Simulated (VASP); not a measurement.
# H (Fm-3m) in VASP: further runs

H is run at these levels: PBE, revPBE+D3(BJ); tasks: single point, relaxation of cell and atoms.

Program: VASP 6.6.1. These are calculated values, not measurements. Logs are shortened: lines on timing, memory, paths and dates and some standing lists are left out, and cuts for length are marked.

## (1) The cell of the first run

The structure is cubic, space group Fm-3m (No. 225). Conventional cell: a = 2.299 Å, b = 2.299 Å, c = 2.299 Å, α = 90.00°, β = 90.00°, γ = 90.00°. H (site symmetry m-3m) has 12 H at 1.63 Å within 2.2 Å.

## (2) Single point, PBE (volume scaled by 1.02)

The input, INCAR:

```
SYSTEM = H
  ALGO = Normal
  EDIFF = 1E-6
  ENCUT = 520
  GGA = PE
  ISIF = 2
  ISMEAR = -1
  LASPH = .True.
  LCHARG = .True.
  LELF = .True.
  LREAL = .False.
  LVHAR = .True.
  LWAVE = .False.
  NBANDS = 6
  NELM = 80
  PREC = Accurate
  SIGMA = 0.05
```

The input, KPOINTS:

```
k-points
0
Gamma
  20 20 20
  0 0 0
```

The input, POSCAR:

```
H
1.0
    0.0000000000      1.1494004017      1.1494004017
    1.1494004017      0.0000000000      1.1494004017
    1.1494004017      1.1494004017      0.0000000000
H
1
Direct
    0.0000000000      0.0000000000      0.0000000000
```

Potentials or basis: VASP PAW PBE potentials, release 64 (H).

Launch:

```console
$ cat potpaw_PBE.64/H/POTCAR > POTCAR
$ mpirun -np 1 vasp_std > vasp.out
```

OUTCAR:

```text
SYSTEM = H
   EDIFF = 1E-6
   ENCUT = 520
   GGA = PE
   ISIF = 2
   ISMEAR = -1
   LASPH = .True.
   LREAL = .False.
   NELM = 80
   PREC = Accurate

 ion  position               nearest neighbor table
   1  0.000  0.000  0.000-

  LATTYP: Found a face centered cubic cell.
 ALAT       =     2.2988008034

  Lattice vectors:

 A1 = (   0.0000000000,   1.1494004017,   1.1494004017)
 A2 = (   1.1494004017,   0.0000000000,   1.1494004017)
 A3 = (   1.1494004017,   1.1494004017,   0.0000000000)

Analysis of symmetry for initial positions (statically):
=====================================================================
 Subroutine PRICEL returns:
 Original cell was already a primitive cell.

 Routine SETGRP: Setting up the symmetry group for a
 face centered cubic supercell.

 Subroutine GETGRP returns: Found 48 space group operations
 (whereof 48 operations were pure point group operations)
 out of a pool of 48 trial point group operations.

The static configuration has the point symmetry O_h .

Analysis of symmetry for dynamics (positions and initial velocities):
=====================================================================
 Subroutine PRICEL returns:
 Original cell was already a primitive cell.

 Routine SETGRP: Setting up the symmetry group for a
 face centered cubic supercell.

 Subroutine GETGRP returns: Found 48 space group operations
 (whereof 48 operations were pure point group operations)
 out of a pool of 48 trial point group operations.

The dynamic configuration has the point symmetry O_h .

 Subroutine INISYM returns: Found 48 space group operations
 (whereof 48 operations are pure point group operations),
 and found     1 'primitive' translations

----------------------------------------------------------------------------------------

                                     Primitive cell

  volume of cell :       3.0370

  direct lattice vectors                    reciprocal lattice vectors
     0.000000000  1.149400402  1.149400402    -0.435009418  0.435009418  0.435009418
     1.149400402  0.000000000  1.149400402     0.435009418 -0.435009418  0.435009418
     1.149400402  1.149400402  0.000000000     0.435009418  0.435009418 -0.435009418

  length of vectors
     1.625497637  1.625497637  1.625497637     0.753458414  0.753458414  0.753458414

  position of ions in fractional coordinates (direct lattice)
     0.000000000  0.000000000  0.000000000

  ion indices of the primitive-cell ions
   primitive index   ion index
                 1           1

----------------------------------------------------------------------------------------

 KPOINTS: k-points

Automatic generation of k-mesh.
 Grid dimensions read from file:
 generate k-points for:   20   20   20

 Generating k-lattice:

  Cartesian coordinates                     Fractional coordinates (reciprocal lattice)
    -0.021750471  0.021750471  0.021750471     0.050000000  0.000000000  0.000000000
     0.021750471 -0.021750471  0.021750471     0.000000000  0.050000000  0.000000000
     0.021750471  0.021750471 -0.021750471     0.000000000  0.000000000  0.050000000

  Length of vectors
     0.037672921  0.037672921  0.037672921

  Shift w.r.t. Gamma in fractional coordinates (k-lattice)
     0.000000000  0.000000000  0.000000000

 Subroutine IBZKPT returns following result:
 ===========================================

 Found    256 irreducible k-points:

 Following reciprocal coordinates:
            Coordinates               Weight
  0.000000  0.000000  0.000000      1.000000
  0.050000  0.000000  0.000000      8.000000
  0.100000  0.000000  0.000000      8.000000
  0.150000  0.000000  0.000000      8.000000
  0.200000  0.000000  0.000000      8.000000
  0.250000  0.000000  0.000000      8.000000
[... 16 lines left out ...]
 -0.400000  0.050000  0.000000     24.000000
 -0.350000  0.050000  0.000000     24.000000
 [... further k-points ...]
   k-points           NKPTS =    256   k-points in BZ     NKDIM =    256   number of bands    NBANDS=      6
   number of dos      NEDOS =    301   number of ions     NIONS =      1
   total plane-waves  NPLWV =   1728
   dimension x,y,z NGX =    12 NGY =   12 NGZ =   12
   dimension x,y,z NGXF=    24 NGYF=   24 NGZF=   24
   ions per type =               1
   NGX,Y,Z   is equivalent  to a cutoff of  12.27, 12.27, 12.27 a.u.
   NGXF,Y,Z  is equivalent  to a cutoff of  24.55, 24.55, 24.55 a.u.
 SYSTEM =  H
   PREC   = accura    normal or accurate (medium, high low for compatibility)
   ISTART =      0    job   : 0-new  1-cont  2-samecut
   ICHARG =      2    charge: 1-file 2-atom 10-const
   ISPIN  =      1    spin polarized calculation?
   LNONCOLLINEAR =      F non collinear calculations
   LSORBIT =      F    spin-orbit coupling
   LASPH  =      T    aspherical Exc in radial PAW
   ENCUT  =  520.0 eV  38.22 Ry    6.18 a.u.   3.02  3.02  3.02*2*pi/ulx,y,z
   NELM   =     80;   NELMIN=  2; NELMDL= -5     # of ELM steps
   EDIFF  = 0.1E-05   stopping-criterion for ELM
   LREAL  =      F    real-space projection
   EDIFFG = 0.1E-04   stopping-criterion for IOM
   NSW    =      0    number of steps for IOM
   IBRION =     -1    ionic relax: 0-MD 1-quasi-New 2-CG
   NFREE  =      0    steps in history (QN), initial steepest desc. (CG)
   ISIF   =      2    stress and relaxation
   ISYM   =      2    0-nonsym 1-usesym 2-fastsym
   POTIM  = 0.5000    time-step for ionic-motion
   TEBEG  =    0.0;   TEEND  =   0.0 temperature during run
   PSTRESS=    0.0 pullay stress
   NELECT =       1.0000    total number of electrons
   NUPDOWN=      -1.0000    fix difference up-down
   EMIN   =  10.00;   EMAX   =-10.00  energy-range for DOS
   EFERMI =   0.00;   METHOD = LEGACY
   ISMEAR =    -1;   SIGMA  =   0.05  broadening in eV -4-tet -1-fermi 0-gaus
   EFERMI_NEDOS =   21; number of points for ismear=-14 and -15
   IALGO  =     38    algorithm
   IMIX   =      4    mixing-type and parameters
     AMIX     =   0.40;   BMIX     =  1.00
     AMIX_MAG =   1.60;   BMIX_MAG =  1.00
  volume/ion in A,a.u.               =       3.04        20.49
  Fermi-wavevector in a.u.,A,eV,Ry     =   1.130473  2.136284 17.387823  1.277969
  Thomas-Fermi vector in A             =   2.267169
   LORBIT       =      0    0 simple, 1 ext, 2 COOP (PROOUT), +10 PAW based schemes
[... 61 lines left out ...]
      4      67.4809      0.00000
      5      67.4810      0.00000
      6      80.4823      0.00000

 k-point     5 :       0.2000    0.0000    0.0000
  band No.  band energies     occupation
      1     -10.1257      2.00000
      2      40.2084      0.00000
      3      59.7165      0.00000
      4      66.1364      0.00000
      5      66.1364      0.00000
      6      80.8433      0.00000

 k-point     6 :       0.2500    0.0000    0.0000
  band No.  band energies     occupation
      1      -8.2847      2.00000
      2      34.1534      0.00000
      3      58.4116      0.00000
      4      65.1876      0.00000
      5      65.1876      0.00000
      6      78.4399      0.00000

 k-point     7 :       0.3000    0.0000    0.0000
  band No.  band energies     occupation
      1      -6.0565      2.00000
      2      28.3715      0.00000
      3      57.4773      0.00000
      4      64.6341      0.00000
      5      64.6341      0.00000
      6      75.8225      0.00000

 k-point     8 :       0.3500    0.0000    0.0000
  band No.  band energies     occupation
      1      -3.4727      2.00000
      2      22.9795      0.00000
      3      56.8400      0.00000
      4      64.4588      0.00000
      5      64.4588      0.00000
      6      73.6047      0.00000

 k-point     9 :       0.4000    0.0000    0.0000
  band No.  band energies     occupation
      1      -0.6154      2.00000
      2      18.0966      0.00000
      3      56.4433      0.00000
      4      64.6165      0.00000
      5      64.6165      0.00000
      6      71.7220      0.00000

 k-point    10 :       0.4500    0.0000    0.0000
  band No.  band energies     occupation
      1       2.2236      1.99997
      2      14.0377      0.00000
      3      56.2342      0.00000
      4      64.9759      0.00000
      5      64.9759      0.00000
      6      70.0920      0.00000

 k-point    11 :       0.5000    0.0000    0.0000
  band No.  band energies     occupation
      1       3.7663      0.00000
      2      12.0880      0.00000
      3      56.1702      0.00000
      4      65.1970      0.00000
      5      65.1970      0.00000
      6      69.4471      0.00000

 k-point    12 :       0.0500    0.0500    0.0000
  band No.  band energies     occupation
      1     -13.1491      2.00000
      2      55.6030      0.00000
      3      68.6710      0.00000
      4      68.6710      0.00000
      5      71.2091      0.00000
      6      74.6291      0.00000

 k-point    13 :       0.1000    0.0500    0.0000
  band No.  band energies     occupation
      1     -12.6667      2.00000
      2      52.9570      0.00000
      3      64.1911      0.00000
      4      66.4042      0.00000
      5      71.9881      0.00000
      6      75.0493      0.00000

 k-point    14 :       0.1500    0.0500    0.0000
  band No.  band energies     occupation
      1     -11.7718      2.00000
      2      48.1633      0.00000
      3      60.6552      0.00000
      4      64.5157      0.00000
      5      73.1067      0.00000
      6      75.3917      0.00000

 k-point    15 :       0.2000    0.0500    0.0000
  band No.  band energies     occupation
      1     -10.4676      2.00000
      2      42.3105      0.00000
      3      58.4176      0.00000
      4      63.0322      0.00000
      5      72.0799      0.00000
      6      76.3323      0.00000

 k-point    16 :       0.2500    0.0500    0.0000
  band No.  band energies     occupation
      1      -8.7596      2.00000
      2      36.2690      0.00000
      3      56.8878      0.00000
      4      61.9619      0.00000
      5      71.0083      0.00000
      6      73.5550      0.00000

 k-point    17 :       0.3000    0.0500    0.0000
  band No.  band energies     occupation
      1      -6.6594      2.00000
      2      30.4098      0.00000
      3      55.8023      0.00000
      4      61.3068      0.00000
      5      69.9996      0.00000
      6      70.7269      0.00000

 k-point    18 :       0.3500    0.0500    0.0000
  band No.  band energies     occupation
      1      -4.1900      2.00000
      2      24.8920      0.00000
      3      55.0414      0.00000
      4      61.0665      0.00000
      5      67.8137      0.00000
      6      69.7445      0.00000

 k-point    19 :       0.4000    0.0500    0.0000
  band No.  band energies     occupation
      1      -1.4103      2.00000
      2      19.8308      0.00000
      3      54.5129      0.00000
      4      61.2357      0.00000
      5      65.7843      0.00000
      6      69.3161      0.00000

 k-point    20 :       0.4500    0.0500    0.0000
  band No.  band energies     occupation
      1       1.4951      2.00000
      2      15.4386      0.00000
      3      54.1372      0.00000
      4      61.8065      0.00000
      5      64.3361      0.00000
      6      68.9875      0.00000

 k-point    21 :       0.5000    0.0500    0.0000
  band No.  band energies     occupation
      1       3.7293      0.00000
      2      12.5276      0.00000
      3      53.8451      0.00000
      4      62.7591      0.00000
      5      63.4930      0.00000
      6      68.7465      0.00000

 k-point    22 :      -0.4500    0.0500    0.0000
  band No.  band energies     occupation
      1       3.1752      0.00072
      2      13.2168      0.00000
      3      53.6201      0.00000
      4      63.1798      0.00000
      5      64.0450      0.00000
      6      68.7683      0.00000

 k-point    23 :      -0.4000    0.0500    0.0000
  band No.  band energies     occupation
      1       0.5374      2.00000
      2      16.8023      0.00000
      3      53.5108      0.00000
      4      63.2377      0.00000
      5      65.5312      0.00000
      6      69.3050      0.00000

 k-point    24 :      -0.3500    0.0500    0.0000
  band No.  band energies     occupation
      1      -2.3649      2.00000
      2      21.4587      0.00000
      3      53.5932      0.00000
      4      63.5246      0.00000
      5      66.8745      0.00000
      6      70.5220      0.00000

 [... further k-points ...]
[... 5 lines left out ...]
  --------------------------------------------------------------------------------------
  -------------------------------------------------------------------------------------
  Total       -0.0527685     -0.0527685     -0.0527685      0.0000000     -0.0000000      0.0000000
  in kB      -27.8381959    -27.8381959    -27.8381959      0.0000000     -0.0000000      0.0000000
  external PRESSURE =     -27.8381959 kB  Pullay stress =       0.0000000 kB

 VOLUME and BASIS-vectors are now :
 -----------------------------------------------------------------------------
  energy-cutoff  :      520.00
  volume of cell :        3.04
      direct lattice vectors                 reciprocal lattice vectors
     0.000000000  1.149400402  1.149400402    -0.435009418  0.435009418  0.435009418
     1.149400402  0.000000000  1.149400402     0.435009418 -0.435009418  0.435009418
     1.149400402  1.149400402  0.000000000     0.435009418  0.435009418 -0.435009418

 POSITION                                       TOTAL-FORCE (eV/Angst)
 -----------------------------------------------------------------------------------
      0.00000      0.00000      0.00000        -0.000000      0.000000      0.000000
 -----------------------------------------------------------------------------------
    total drift:                               -0.000000     -0.000000     -0.000000

  FREE ENERGIE OF THE ION-ELECTRON SYSTEM (eV)
  ---------------------------------------------------
  free  energy   TOTEN  =        -2.1450539992 eV

  energy  without entropy=       -2.1439958035  energy(sigma->0) =       -2.14452490
```

It took 2 s on 1 thread of Intel Xeon 6975P-C, shared host; peak memory 0.1 GiB.

Results:

```yaml
Free_energy: -2.1451 eV
Pressure: -2.8 GPa
```

Levels at points of the mesh, in eV from the Fermi level:
```tsv
k point	band 1	band 2
(0.00, 0.00, 0.00)	-16.20	54.41
(0.50, 0.00, 0.00)	0.99	9.31
(0.50, 0.50, 0.00)	7.26	15.76
```

Caveat: the cell differs from its parent crystal (volume scaled by 1.02).

## (3) Single point, PBE (volume scaled by 1.04)

The input, INCAR:

```
SYSTEM = H
ALGO     = Normal         ! electronic algorithm
EDIFF    = 1E-6           ! SCF threshold, eV
ENCUT    = 520            ! plane-wave cutoff, eV
GGA      = PE             ! functional
ISIF     = 2              ! what is computed and relaxed
ISMEAR   = -1             ! smearing method
LASPH    = .True.         ! aspherical terms in the spheres
LCHARG   = .True.         ! write CHGCAR
LELF     = .True.         ! ELF
LREAL    = .False.        ! projectors in reciprocal space
LVHAR    = .True.       
LWAVE    = .False.        ! write WAVECAR
NBANDS   = 6              ! bands
NELM     = 100            ! most SCF steps
PREC     = Accurate       ! precision mode
SIGMA    = 0.05           ! smearing width, eV
```

KPOINTS is that of step 2.

The input, POSCAR:

```
H
1.0
    0.0000000000      1.1568642498      1.1568642498
    1.1568642498      0.0000000000      1.1568642498
    1.1568642498      1.1568642498      0.0000000000
H
1
Direct
    0.0000000000      0.0000000000      0.0000000000
```

Potentials or basis: VASP PAW PBE potentials, release 64 (H).

Launch:

```console
$ cat potpaw_PBE.64/H/POTCAR > POTCAR
$ mpirun -np 1 vasp_std > vasp.out
```

It took 2.2 s on 1 thread of Intel Xeon 6975P-C, shared host; peak memory 0.1 GiB.

It converged, with:

- Free energy: -2.1438 eV
- Pressure: -4.7 GPa

Levels at points of the mesh, in eV from the Fermi level:
```
           k point  band 1  band 2
(0.00, 0.00, 0.00)  -15.97   53.61
(0.50, 0.00, 0.00)    0.96    9.25
(0.50, 0.50, 0.00)    7.13   15.62
```

Caveat: the cell differs from its parent crystal (volume scaled by 1.04).

## (4) Single point, revPBE+D3(BJ)

This run uses another cell than the first one, of 2.86 Å³/atom, 0.941 times its volume.

The input, INCAR:

```
SYSTEM = H
PREC = Accurate
ENCUT = 520
EDIFF = 1E-7
ISMEAR = -1
SIGMA = 0.05
LREAL = .False.
LASPH = .True.
NELM = 60
ALGO = Normal
ISIF = 2
LWAVE = .False.
LCHARG = .False.
GGA = RE
IVDW = 12
NBANDS = 6
```

The input, KPOINTS:

```
Automatic mesh
0
Gamma
  25 25 25
  0 0 0
```

The input, POSCAR:

```
H
1.0
    0.0000000000      1.1264061985      1.1264061985
    1.1264061985      0.0000000000      1.1264061985
    1.1264061985      1.1264061985      0.0000000000
H
1
Direct
    0.0000000000      0.0000000000      0.0000000000
```

Launch:

```console
$ cat potpaw_PBE.64/H/POTCAR > POTCAR
$ mpirun -np 1 vasp_std > vasp.out
```

Wall time 2.6 s (1 thread of Intel Xeon 6975P-C, shared host); peak memory 0.12 GiB.

Results (log left out):

```yaml
Free_energy: -2.5179 eV
Pressure: -19.1 GPa
Dispersion_energy_per_atom: -0.403 eV
```

Levels at points of the mesh, in eV from the Fermi level:
| k point | band 1 | band 2 |
| --- | --- | --- |
| (0.00, 0.00, 0.00) | -16.89 | 56.94 |

Caveat: three body term missing; the PAW data sets were made with another functional, which shifts forces and pressure a little; pairwise dispersion overbinds metals, which lowers pressure and volume.

## (5) Relaxation of cell and atoms, PBE

This run uses another cell than the first one, of 11.12 Å³/atom, 3.663 times its volume.

The input, INCAR:

```
PREC = Accurate
ENCUT = 600
EDIFF = 1E-7
ISMEAR = -1
SIGMA = 0.05
LREAL = F
LASPH = T
NELM = 60
ALGO = Normal
ISIF = 3
LWAVE = F
LCHARG = F
GGA = PE
IBRION = 2
NSW = 100
EDIFFG = -0.005
```

The input, KPOINTS:

```
regular mesh
0
Gamma
  20 20 20
```

The input, POSCAR:

```
H
1.0
    0.0000000000      1.7717639764      1.7717639764
    1.7717639764      0.0000000000      1.7717639764
    1.7717639764      1.7717639764      0.0000000000
H
1
Direct
    0.0000000000      0.0000000000      0.0000000000
```

Launch:

```console
$ cat potpaw_PBE.64/H/POTCAR > POTCAR
$ mpirun -np 1 vasp_std > vasp.out
```

Run time: 23 s. Hardware: 1 thread of Intel Xeon 6975P-C, shared host; peak memory 0.13 GiB.

The run converged. Its results:

```yaml
Free_energy: -2.1461 eV
Relaxed_volume: 2.97 Å³/atom
Relaxed_cell: a = 1.614 Å, b = 1.614 Å, c = 1.614 Å, α = 60.00°, β = 60.00°, γ = 60.00°
Space_group_after_relaxing_to_0.05_Å: Fm-3m (No. 225)
Energy_gained_by_relaxing: 963.2 meV/atom
Ionic_steps: 6
Pressure_after_relaxing: -0.1 GPa
```

The path:
| step | energy change (eV) | largest force (eV/Å) | pressure (GPa) | volume (Å³) |
| --- | --- | --- | --- | --- |
| 1 | 0.0000 | 0.0000 | -14.17 | 11.12 |
| 2 | -0.1447 | 0.0000 | -16.62 | 9.61 |
| 3 | -0.4724 | 0.0000 | -21.91 | 6.88 |
| 4 | -0.9620 | 0.0000 | -3.54 | 3.07 |
| 5 | -0.9617 | 0.0000 | 4.38 | 2.86 |
| 6 | -0.9632 | 0.0000 | -0.11 | 2.97 |

Final structure:
```
CELL_PARAMETERS angstrom
0.00000 1.14121 1.14121
1.14121 0.00000 1.14121
1.14121 1.14121 0.00000
ATOMIC_POSITIONS crystal
H 0.00000 0.00000 0.00000
```

Levels at points of the mesh, in eV from the Fermi level:
```tsv
k point	band 1	band 2
(0.00, 0.00, 0.00)	-16.46	55.28
(0.50, 0.00, 0.00)	1.02	9.37
(0.50, 0.50, 0.00)	7.41	15.92
```

Caveat: the volume moved by over 15 % at a fixed basis, so the end points are rough.

## (6) Summary

```tsv
task	level	cell	k mesh	cutoff (eV)	gap on the mesh (eV)	pressure (GPa)
single point	PBE	a = 1.625 Å, angles 60.0°, 1 atom	20 × 20 × 20	520	none	-2.8
single point	PBE	a = 1.636 Å, angles 60.0°, 1 atom	20 × 20 × 20	520	none	-4.7
single point	revPBE+D3(BJ)	a = 1.593 Å, angles 60.0°, 1 atom	25 × 25 × 25	520	none	-19.1
relaxation of cell and atoms	PBE	relaxed from a = 2.506 Å, angles 60.0°, 1 atom	20 × 20 × 20	600	none	-0.1
```

Alike in all rows: potentials or basis VASP PAW PBE potentials, release 64 (H); no spin polarisation; smearing fermi-dirac 0.05 eV.

Caveats: three body term missing (some runs); the PAW data sets were made with another functional, which shifts forces and pressure a little (some runs); pairwise dispersion overbinds metals, which lowers pressure and volume (some runs); the volume moved by over 15 % at a fixed basis, so the end points are rough (some runs).

Absolute energies hang on the potentials; compare differences alone.
